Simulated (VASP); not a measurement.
# Hf3N3F: single point with PBEsol

System: Hf3N3F, a slab with vacuum.

```
CELL_PARAMETERS angstrom
3.18308 0.00000 0.00000
-1.59154 2.75663 0.00000
0.00000 0.00000 25.49743
ATOMIC_POSITIONS crystal
N 0.33333 0.66667 0.33337
N 0.00000 0.00000 0.43530
N 0.66667 0.33333 0.53846
Hf 0.66667 0.33333 0.38433
Hf 0.33333 0.66667 0.48800
Hf 0.00000 0.00000 0.58463
F 0.33333 0.66667 0.63781
```

```
Program                : VASP 6.6.1
Task                   : single point
Functional             : PBEsol
Potentials or basis    : VASP PAW PBE potentials, release 64 (N, Hf_pv, F)
Cutoff                 : 520 eV
k mesh                 : 9 × 9 × 1
Occupations            : gaussian, width 0.1 eV
Spin                   : no spin polarisation
Dipole correction      : yes
Further INCAR settings : ALGO = Normal; EDIFF = 1e-06; NBANDS = 35; NELMDL = -8
```

- Largest force: 6.470 eV/Å
- Band gap on the k mesh: zero (bands 26 and 27 overlap by 0.44 eV)

Forces in eV/Å, atoms in the order of the input:
```
N    0.000  0.000  5.032
N    0.000  0.000  1.533
N    0.000  0.000  0.030
Hf   0.000  0.000 -6.470
Hf   0.000  0.000  0.042
Hf   0.000  0.000 -0.015
F    0.000  0.000 -0.153
```

Levels at points of the mesh, in eV from the Fermi level:
```csv
k point,band 22,band 23,band 24,band 25,band 26,band 27,band 28,band 29,band 30,band 31
"(0.00, 0.00, 0.00)",-3.93,-1.25,-0.24,-0.24,0.21,0.25,0.25,0.91,1.45,2.21
```

Run time: 4.2 min on 1 thread of Intel(R) Xeon(R) Processor (Emerald Rapids) (shared host), peak memory 0.37 GiB.

Caveat: the PAW data sets were made with another functional, which shifts forces and pressure a little; spin-orbit coupling is left out, which moves the levels of the heavy elements.
